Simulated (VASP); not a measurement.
# TiC (Fm-3m) in VASP: single point with PBE

Aim: the single point of TiC with PBE.

Program: VASP 6.6.1. These are calculated values, not measurements. Logs are shortened: lines on timing, memory, paths and dates and some standing lists are left out, and cuts for length are marked.

## (1) The cell of the first run

Symmetry: Fm-3m, No. 225, cubic system. Conventional cell: a = 4.331 Å, b = 4.331 Å, c = 4.331 Å, α = 90.00°, β = 90.00°, γ = 90.00°. Ti (site symmetry m-3m) has 6 C at 2.17 Å within 2.9 Å. C (site symmetry m-3m) has 6 Ti at 2.17 Å within 2.9 Å.

## (2) Single point, PBE

File INCAR:

```
PREC = Accurate
ENCUT = 600
EDIFF = 1E-6
ISMEAR = 0
SIGMA = 0.1
LREAL = False
LASPH = True
NELM = 120
ALGO = Normal
ISIF = 2
LWAVE = False
LCHARG = False
GGA = PE
NBANDS = 15
GGA_COMPAT = False
```

File KPOINTS:

```
regular mesh
0
Gamma
  8 8 8
```

File POSCAR:

```
TiC
1.0
    0.0000000000      2.1657188400      2.1657188400
    2.1657188400      0.0000000000      2.1657188400
    2.1657188400      2.1657188400      0.0000000000
Ti C
1 1
Direct
    0.0000000000      0.0000000000      0.0000000000
    0.5000000000      0.5000000000      0.5000000000
```

Potentials or basis: VASP PAW PBE potentials, release 64 (Ti_sv, C).

Command:

```bash
> cat potpaw_PBE.64/Ti_sv/POTCAR potpaw_PBE.64/C/POTCAR > POTCAR
> mpirun -np 1 vasp_std > vasp.out
```

OUTCAR:

```text
PREC = Accurate
   ENCUT = 600
   EDIFF = 1E-6
   ISMEAR = 0
   LREAL = False
   LASPH = True
   NELM = 120
   ISIF = 2
   GGA = PE

 ion  position               nearest neighbor table
   1  0.000  0.000  0.000-   2 2.17   2 2.17   2 2.17   2 2.17   2 2.17   2 2.17
   2  0.500  0.500  0.500-   1 2.17   1 2.17   1 2.17   1 2.17   1 2.17   1 2.17

  LATTYP: Found a face centered cubic cell.
 ALAT       =     4.3314376800

  Lattice vectors:

 A1 = (   0.0000000000,   2.1657188400,   2.1657188400)
 A2 = (   2.1657188400,   0.0000000000,   2.1657188400)
 A3 = (   2.1657188400,   2.1657188400,   0.0000000000)

Analysis of symmetry for initial positions (statically):
=====================================================================
 Subroutine PRICEL returns:
 Original cell was already a primitive cell.

 Routine SETGRP: Setting up the symmetry group for a
 face centered cubic supercell.

 Subroutine GETGRP returns: Found 48 space group operations
 (whereof 48 operations were pure point group operations)
 out of a pool of 48 trial point group operations.

The static configuration has the point symmetry O_h .

Analysis of symmetry for dynamics (positions and initial velocities):
=====================================================================
 Subroutine PRICEL returns:
 Original cell was already a primitive cell.

 Routine SETGRP: Setting up the symmetry group for a
 face centered cubic supercell.

 Subroutine GETGRP returns: Found 48 space group operations
 (whereof 48 operations were pure point group operations)
 out of a pool of 48 trial point group operations.

The dynamic configuration has the point symmetry O_h .

 Subroutine INISYM returns: Found 48 space group operations
 (whereof 48 operations are pure point group operations),
 and found     1 'primitive' translations

----------------------------------------------------------------------------------------

                                     Primitive cell

  volume of cell :      20.3159

  direct lattice vectors                    reciprocal lattice vectors
     0.000000000  2.165718840  2.165718840    -0.230870227  0.230870227  0.230870227
     2.165718840  0.000000000  2.165718840     0.230870227 -0.230870227  0.230870227
     2.165718840  2.165718840  0.000000000     0.230870227  0.230870227 -0.230870227

  length of vectors
     3.062788956  3.062788956  3.062788956     0.399878963  0.399878963  0.399878963

  position of ions in fractional coordinates (direct lattice)
     0.000000000  0.000000000  0.000000000
     0.500000000  0.500000000  0.500000000

  ion indices of the primitive-cell ions
   primitive index   ion index
                 1           1
                 2           2

----------------------------------------------------------------------------------------

 KPOINTS: regular mesh

Automatic generation of k-mesh.
 Grid dimensions read from file:
 generate k-points for:    8    8    8

 Generating k-lattice:

  Cartesian coordinates                     Fractional coordinates (reciprocal lattice)
    -0.028858778  0.028858778  0.028858778     0.125000000  0.000000000  0.000000000
     0.028858778 -0.028858778  0.028858778     0.000000000  0.125000000  0.000000000
     0.028858778  0.028858778 -0.028858778     0.000000000  0.000000000  0.125000000

  Length of vectors
     0.049984870  0.049984870  0.049984870

  Shift w.r.t. Gamma in fractional coordinates (k-lattice)
     0.000000000  0.000000000  0.000000000

 Subroutine IBZKPT returns following result:
 ===========================================

 Found     29 irreducible k-points:

 Following reciprocal coordinates:
            Coordinates               Weight
  0.000000  0.000000  0.000000      1.000000
  0.125000  0.000000  0.000000      8.000000
  0.250000  0.000000  0.000000      8.000000
  0.375000  0.000000  0.000000      8.000000
  0.500000  0.000000  0.000000      4.000000
  0.125000  0.125000  0.000000      6.000000
[... 16 lines left out ...]
  0.500000  0.250000  0.125000     48.000000
 -0.375000  0.250000  0.125000     24.000000
 [... further k-points ...]
   k-points           NKPTS =     29   k-points in BZ     NKDIM =     29   number of bands    NBANDS=     15
   number of dos      NEDOS =    301   number of ions     NIONS =      2
   total plane-waves  NPLWV =  13824
   dimension x,y,z NGX =    24 NGY =   24 NGZ =   24
   dimension x,y,z NGXF=    48 NGYF=   48 NGZF=   48
   ions per type =               1   1
   NGX,Y,Z   is equivalent  to a cutoff of  13.03, 13.03, 13.03 a.u.
   NGXF,Y,Z  is equivalent  to a cutoff of  26.05, 26.05, 26.05 a.u.
 SYSTEM =  unknown system
   PREC   = accura    normal or accurate (medium, high low for compatibility)
   ISTART =      0    job   : 0-new  1-cont  2-samecut
   ICHARG =      2    charge: 1-file 2-atom 10-const
   ISPIN  =      1    spin polarized calculation?
   LNONCOLLINEAR =      F non collinear calculations
   LSORBIT =      F    spin-orbit coupling
   LASPH  =      T    aspherical Exc in radial PAW
   ENCUT  =  600.0 eV  44.10 Ry    6.64 a.u.   6.12  6.12  6.12*2*pi/ulx,y,z
   NELM   =    120;   NELMIN=  2; NELMDL= -5     # of ELM steps
   EDIFF  = 0.1E-05   stopping-criterion for ELM
   LREAL  =      F    real-space projection
   EDIFFG = 0.1E-04   stopping-criterion for IOM
   NSW    =      0    number of steps for IOM
   IBRION =     -1    ionic relax: 0-MD 1-quasi-New 2-CG
   NFREE  =      0    steps in history (QN), initial steepest desc. (CG)
   ISIF   =      2    stress and relaxation
   ISYM   =      2    0-nonsym 1-usesym 2-fastsym
   POTIM  = 0.5000    time-step for ionic-motion
   TEBEG  =    0.0;   TEEND  =   0.0 temperature during run
   PSTRESS=    0.0 pullay stress
   NELECT =      16.0000    total number of electrons
   NUPDOWN=      -1.0000    fix difference up-down
   EMIN   =  10.00;   EMAX   =-10.00  energy-range for DOS
   EFERMI =   0.00;   METHOD = LEGACY
   ISMEAR =     0;   SIGMA  =   0.10  broadening in eV -4-tet -1-fermi 0-gaus
   EFERMI_NEDOS =   21; number of points for ismear=-14 and -15
   IALGO  =     38    algorithm
   IMIX   =      4    mixing-type and parameters
     AMIX     =   0.40;   BMIX     =  1.00
     AMIX_MAG =   1.60;   BMIX_MAG =  1.00
  volume/ion in A,a.u.               =      10.16        68.55
  Fermi-wavevector in a.u.,A,eV,Ry     =   1.511829  2.856943 31.097854  2.285628
  Thomas-Fermi vector in A             =   2.621834
   LORBIT       =      0    0 simple, 1 ext, 2 COOP (PROOUT), +10 PAW based schemes
   GGA     = PE    functional components
   LHFCALC =     F    Hartree Fock is set to
   AEXX    =    0.0000 exact exchange contribution
   IVDW    =     0    specifies the selected vdW correction
   LEPSILON=     F    determine dielectric tensor
   LRPA    =     F    only Hartree local field effects (RPA)
 non-spin polarized calculation
 Gauss-broadening in eV      SIGMA  =   0.10
  energy-cutoff  :      600.00
  volume of cell :       20.32
 maximum number of plane-waves:       700
   NGX = 13   NGY = 13   NGZ = 13

 number of electron      16.0000000 magnetization

 Free energy of the ion-electron system (eV)
  ---------------------------------------------------
  ext. energy  EPLUGINS =         0.00000000
  ---------------------------------------------------
  free energy    TOTEN  =       -18.70851535 eV

  energy without entropy =      -18.70671579  energy(sigma->0) =      -18.70761557

 E-fermi :   9.3691     XC(G=0): -12.6972

 val. band max:        9.1642199263   @ k =   0.3750   0.3750   0.0000
 cond. band min:       9.3797550796   @ k =   0.5000   0.5000   0.0000
 fundamental gap:      0.2155351533
 Fermi energy:         9.3690707521

 k-point     1 :       0.0000    0.0000    0.0000
  band No.  band energies     occupation
      1     -47.1784      2.00000
      2     -23.2030      2.00000
      3     -23.2030      2.00000
      4     -23.2030      2.00000
      5      -2.9816      2.00000
      6      10.1049      0.00000
      7      10.1049      0.00000
      8      10.1049      0.00000
      9      11.0933      0.00000
     10      11.0933      0.00000
     11      11.0933      0.00000
     12      11.1237      0.00000
     13      11.1238      0.00000
     14      19.8972      0.00000
     15      23.4442      0.00000

 k-point     2 :       0.1250    0.0000    0.0000
  band No.  band energies     occupation
      1     -47.1679      2.00000
      2     -23.2780      2.00000
      3     -23.2101      2.00000
      4     -23.2101      2.00000
      5      -2.6337      2.00000
      6       8.7851      2.00000
      7       9.1295      1.99930
      8       9.1295      1.99930
      9      10.5201      0.00000
     10      10.5201      0.00000
     11      11.6590      0.00000
     12      13.1758      0.00000
     13      13.1758      0.00000
     14      20.4477      0.00000
     15      23.5002      0.00000

 k-point     3 :       0.2500    0.0000    0.0000
  band No.  band energies     occupation
      1     -47.1422      2.00000
      2     -23.4555      2.00000
      3     -23.2271      2.00000
      4     -23.2271      2.00000
      5      -1.6741      2.00000
      6       6.6815      2.00000
      7       7.7204      2.00000
      8       7.7204      2.00000
      9      11.1749      0.00000
     10      11.1749      0.00000
     11      12.2395      0.00000
     12      15.2481      0.00000
     13      15.2481      0.00000
     14      20.4914      0.00000
     15      23.7941      0.00000
[... 343 lines left out ...]
 k-point    23 :       0.5000    0.2500    0.1250
  band No.  band energies     occupation
      1     -47.1022      2.00000
      2     -23.5827      2.00000
      3     -23.3665      2.00000
      4     -23.2786      2.00000
      5      -0.2475      2.00000
      6       4.9722      2.00000
      7       6.6883      2.00000
      8       7.1384      2.00000
      9      11.2834      0.00000
     10      12.5017      0.00000
     11      13.2475      0.00000
     12      14.7225      0.00000
     13      16.7584      0.00000
     14      20.9782      0.00000
     15      23.4806      0.00000

 k-point    24 :      -0.3750    0.2500    0.1250
  band No.  band energies     occupation
      1     -47.0936      2.00000
      2     -23.6229      2.00000
      3     -23.3790      2.00000
      4     -23.2935      2.00000
      5       0.1879      2.00000
      6       4.5650      2.00000
      7       6.4207      2.00000
      8       6.9169      2.00000
      9      12.0185      0.00000
     10      12.1746      0.00000
     11      13.2009      0.00000
     12      15.8003      0.00000
     13      16.2164      0.00000
     14      20.3967      0.00000
     15      23.6220      0.00000

 [... further k-points ...]

------------------------ aborting loop because EDIFF is reached ----------------------------------------

  FORCE on cell =-STRESS in cart. coord.  units (eV):
  Direction    XX          YY          ZZ          XY          YZ          ZX
  --------------------------------------------------------------------------------------
  -------------------------------------------------------------------------------------
  Total        0.0423970      0.0423970      0.0423970      0.0000000      0.0000000      0.0000000
  in kB        3.3435598      3.3435598      3.3435598      0.0000000      0.0000000      0.0000000
  external PRESSURE =       3.3435598 kB  Pullay stress =       0.0000000 kB

 VOLUME and BASIS-vectors are now :
 -----------------------------------------------------------------------------
  energy-cutoff  :      600.00
  volume of cell :       20.32
      direct lattice vectors                 reciprocal lattice vectors
     0.000000000  2.165718840  2.165718840    -0.230870227  0.230870227  0.230870227
     2.165718840  0.000000000  2.165718840     0.230870227 -0.230870227  0.230870227
     2.165718840  2.165718840  0.000000000     0.230870227  0.230870227 -0.230870227

 POSITION                                       TOTAL-FORCE (eV/Angst)
 -----------------------------------------------------------------------------------
      0.00000      0.00000      0.00000         0.000000     -0.000000      0.000000
      2.16572      2.16572      2.16572        -0.000000      0.000000     -0.000000
 -----------------------------------------------------------------------------------
    total drift:                                0.000000     -0.000000     -0.000000

  FREE ENERGIE OF THE ION-ELECTRON SYSTEM (eV)
  ---------------------------------------------------
  free  energy   TOTEN  =       -18.7085153505 eV

  energy  without entropy=      -18.7067157854  energy(sigma->0) =      -18.70761557
```

It took 8.9 s on 1 thread of Intel Xeon 8481C, shared host; peak memory 0.14 GiB.

Results:

* Free energy: -18.7085 eV
* Pressure: 0.3 GPa
* Band gap on the k mesh: zero (bands 8 and 9 overlap by 1.09 eV)

The gap in the log of VASP goes by the Fermi energy; the results here count the filled bands.